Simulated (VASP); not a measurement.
# Sn (I4_1/amd) in VASP: single point with r2SCAN

Aim: the single point of Sn with r2SCAN.

Program: VASP 6.6.1. These are calculated values, not measurements. Logs are shortened: lines on timing, memory, paths and dates and some standing lists are left out, and cuts for length are marked.

### Step 1. The cell of the first run

The structure is tetragonal, space group I4_1/amd (No. 141). The conventional cell has a = 4.643 Å, b = 4.643 Å, c = 6.665 Å, α = 90.00°, β = 90.00°, γ = 90.00°. Sn (site symmetry -4m2) has 4 Sn at 2.86 Å within 3.8 Å.

### Step 2. Single point, r2SCAN (strain +0.0150 x Voigt [1, 0, 0, 0, 0, 0])

The input, POSCAR:

```
Sn
1.0
    0.0000000000      3.2831000381      3.2831000381
    3.3323465387      0.0000000000      3.2831000381
    3.3323465387      3.2831000381      0.0000000000
Sn
2
Direct
    0.5000000000      0.5000000000      0.5000000000
    0.7500000000      0.7500000000      0.7500000000
```

The input, INCAR.step1:

```
ALGO = Normal
EDIFF = 1E-4
ENCUT = 520
GGA = PE
ISMEAR = 0
LASPH = True
LCHARG = False
LREAL = False
LWAVE = True
NBANDS = 21
NELM = 80
PREC = Accurate
SIGMA = 0.15
```

The input, INCAR.step2:

```
ALGO = Normal
EDIFF = 1E-6
ENCUT = 520
ISIF = 2
ISMEAR = 0
ISTART = 1
LASPH = True
LCHARG = True
LELF = True
LMIXTAU = True
LREAL = False
LVHAR = True
LWAVE = False
METAGGA = R2SCAN
NBANDS = 21
NELM = 80
PREC = Accurate
SIGMA = 0.15
```

The input, KPOINTS:

```
k-points
0
Gamma
  16 16 16
```

Potentials or basis: VASP PAW PBE potentials, release 64 (Sn_d).

Command:

```sh
cat potpaw_PBE.64/Sn_d/POTCAR > POTCAR
cp INCAR.step1 INCAR
mpirun -np 1 vasp_std > vasp.out
cp INCAR.step2 INCAR
mpirun -np 1 vasp_std > vasp.out
```

OUTCAR:

```text
EDIFF = 1E-6
   ENCUT = 520
   ISIF = 2
   ISMEAR = 0
   ISTART = 1
   LASPH = True
   LREAL = False
   METAGGA = R2SCAN
   NELM = 80
   PREC = Accurate

 ion  position               nearest neighbor table
   1  0.500  0.500  0.500-   2 2.86   2 2.86   2 2.86   2 2.86
   2  0.750  0.750  0.750-   1 2.86   1 2.86   1 2.86   1 2.86

  LATTYP: Found a body centered tetragonal cell.
 ALAT       =     4.6430046005
 C/A-ratio  =     1.4354267658

  Lattice vectors:

 A1 = (   3.3323465387,   0.0000000000,   3.2831000381)
 A2 = (   3.3323465387,   0.0000000000,  -3.2831000381)
 A3 = (  -3.3323465387,   3.2831000381,   0.0000000000)

Analysis of symmetry for initial positions (statically):
=====================================================================
 Subroutine PRICEL returns:
 Original cell was already a primitive cell.

 Routine SETGRP: Setting up the symmetry group for a
 body centered tetragonal supercell.

 Subroutine GETGRP returns: Found 16 space group operations
 (whereof  8 operations were pure point group operations)
 out of a pool of 16 trial point group operations.

The static configuration has the point symmetry D_2d.
 The point group associated with its full space group is D_4h.

Analysis of symmetry for dynamics (positions and initial velocities):
=====================================================================
 Subroutine PRICEL returns:
 Original cell was already a primitive cell.

 Routine SETGRP: Setting up the symmetry group for a
 body centered tetragonal supercell.

 Subroutine GETGRP returns: Found 16 space group operations
 (whereof  8 operations were pure point group operations)
 out of a pool of 16 trial point group operations.

The dynamic configuration has the point symmetry D_2d.
 The point group associated with its full space group is D_4h.

 Subroutine INISYM returns: Found 16 space group operations
 (whereof  8 operations are pure point group operations),
 and found     1 'primitive' translations

----------------------------------------------------------------------------------------

                                     Primitive cell

  volume of cell :      71.8370

  direct lattice vectors                    reciprocal lattice vectors
[... 80 lines left out ...]
   ICHARG =      0    charge: 1-file 2-atom 10-const
   ISPIN  =      1    spin polarized calculation?
   LNONCOLLINEAR =      F non collinear calculations
   LSORBIT =      F    spin-orbit coupling
   LASPH  =      T    aspherical Exc in radial PAW
   ENCUT  =  520.0 eV  38.22 Ry    6.18 a.u.   8.63  8.70  8.70*2*pi/ulx,y,z
   NELM   =     80;   NELMIN=  2; NELMDL=  0     # of ELM steps
   EDIFF  = 0.1E-05   stopping-criterion for ELM
   LREAL  =      F    real-space projection
   EDIFFG = 0.1E-04   stopping-criterion for IOM
   NSW    =      0    number of steps for IOM
   IBRION =     -1    ionic relax: 0-MD 1-quasi-New 2-CG
   NFREE  =      0    steps in history (QN), initial steepest desc. (CG)
   ISIF   =      2    stress and relaxation
   ISYM   =      2    0-nonsym 1-usesym 2-fastsym
   POTIM  = 0.5000    time-step for ionic-motion
   TEBEG  =    0.0;   TEEND  =   0.0 temperature during run
   PSTRESS=    0.0 pullay stress
   NELECT =      28.0000    total number of electrons
   NUPDOWN=      -1.0000    fix difference up-down
   EMIN   =  10.00;   EMAX   =-10.00  energy-range for DOS
   EFERMI =   0.00;   METHOD = LEGACY
   ISMEAR =     0;   SIGMA  =   0.15  broadening in eV -4-tet -1-fermi 0-gaus
   EFERMI_NEDOS =   21; number of points for ismear=-14 and -15
   IALGO  =     38    algorithm
   IMIX   =      4    mixing-type and parameters
     AMIX     =   0.40;   BMIX     =  1.00
     AMIX_MAG =   1.60;   BMIX_MAG =  1.00
  volume/ion in A,a.u.               =      35.92       242.39
  Fermi-wavevector in a.u.,A,eV,Ry     =   1.195854  2.259836 19.457230  1.430066
  Thomas-Fermi vector in A             =   2.331809
   LORBIT       =      0    0 simple, 1 ext, 2 COOP (PROOUT), +10 PAW based schemes
   METAGGA = R2SCAN    functional components
   LHFCALC =     F    Hartree Fock is set to
   AEXX    =    0.0000 exact exchange contribution
   IVDW    =     0    specifies the selected vdW correction
   LEPSILON=     F    determine dielectric tensor
   LRPA    =     F    only Hartree local field effects (RPA)
 non-spin polarized calculation
 Gauss-broadening in eV      SIGMA  =   0.15
  energy-cutoff  :      520.00
  volume of cell :       71.84
 maximum number of plane-waves:      1952
   NGX = 17   NGY = 17   NGZ = 17

 number of electron      27.9999991 magnetization

 Free energy of the ion-electron system (eV)
  ---------------------------------------------------
  ext. energy  EPLUGINS =         0.00000000
  ---------------------------------------------------
  free energy    TOTEN  =       -49.49358093 eV

  energy without entropy =      -49.49271611  energy(sigma->0) =      -49.49314852

 E-fermi :   5.0770     XC(G=0):  -9.3572

 val. band max:        5.0161556435   @ k =   0.1250   0.0625   0.0625
 cond. band min:       5.0873415033   @ k =   0.5000   0.0000   0.0000
 fundamental gap:      0.0711858598
 Fermi energy:         5.0769975126

 k-point     1 :       0.0000    0.0000    0.0000
  band No.  band energies     occupation
      1     -17.2542      2.00000
      2     -17.2542      2.00000
      3     -17.2488      2.00000
      4     -17.1934      2.00000
      5     -17.1918      2.00000
      6     -16.9147      2.00000
[... 565 lines left out ...]
     20      12.2569      0.00000
     21      12.6861      0.00000

 [... further k-points ...]

------------------------ aborting loop because EDIFF is reached ----------------------------------------

  FORCE on cell =-STRESS in cart. coord.  units (eV):
  Direction    XX          YY          ZZ          XY          YZ          ZX
  --------------------------------------------------------------------------------------
  -------------------------------------------------------------------------------------
  Total       -0.4532549     -0.2129767     -0.2129767      0.0000000      0.0000000     -0.0000000
  in kB      -10.1089184     -4.7500072     -4.7500072      0.0000000      0.0000000     -0.0000000
  external PRESSURE =      -6.5363109 kB  Pullay stress =       0.0000000 kB

 VOLUME and BASIS-vectors are now :
 -----------------------------------------------------------------------------
  energy-cutoff  :      520.00
  volume of cell :       71.84
      direct lattice vectors                 reciprocal lattice vectors
     0.000000000  3.283100038  3.283100038    -0.150044419  0.152295085  0.152295085
     3.332346539  0.000000000  3.283100038     0.150044419 -0.152295085  0.152295085
     3.332346539  3.283100038  0.000000000     0.150044419  0.152295085 -0.152295085

 POSITION                                       TOTAL-FORCE (eV/Angst)
 -----------------------------------------------------------------------------------
      3.33235      3.28310      3.28310        -0.000000     -0.000000     -0.000000
      4.99852      4.92465      4.92465         0.000000      0.000000      0.000000
 -----------------------------------------------------------------------------------
    total drift:                                0.000000      0.000000      0.000000

  FREE ENERGIE OF THE ION-ELECTRON SYSTEM (eV)
  ---------------------------------------------------
  free  energy   TOTEN  =       -49.4935809316 eV

  energy  without entropy=      -49.4927161110  energy(sigma->0) =      -49.49314852
```

It took 15 min on 1 thread of Intel Xeon 6975P-C (Granite Rapids), shared host; peak memory 0.51 GiB.

Results:

- Free energy: -49.4936 eV
- Pressure: -0.7 GPa
- Band gap on the k mesh: zero (bands 14 and 15 overlap by 0.01 eV)

Stress tensor (GPa, compression positive):
```
-1.01  0.00  0.00
 0.00 -0.48  0.00
 0.00  0.00 -0.48
```

Caveat: the cell differs from its parent crystal (strain +0.0150 x Voigt [1, 0, 0, 0, 0, 0]); the PAW data sets were made with another functional, which shifts forces and pressure a little; spin-orbit coupling is left out, which moves the levels of the heavy elements.

The gap in the log of VASP goes by the Fermi energy; the results here count the filled bands.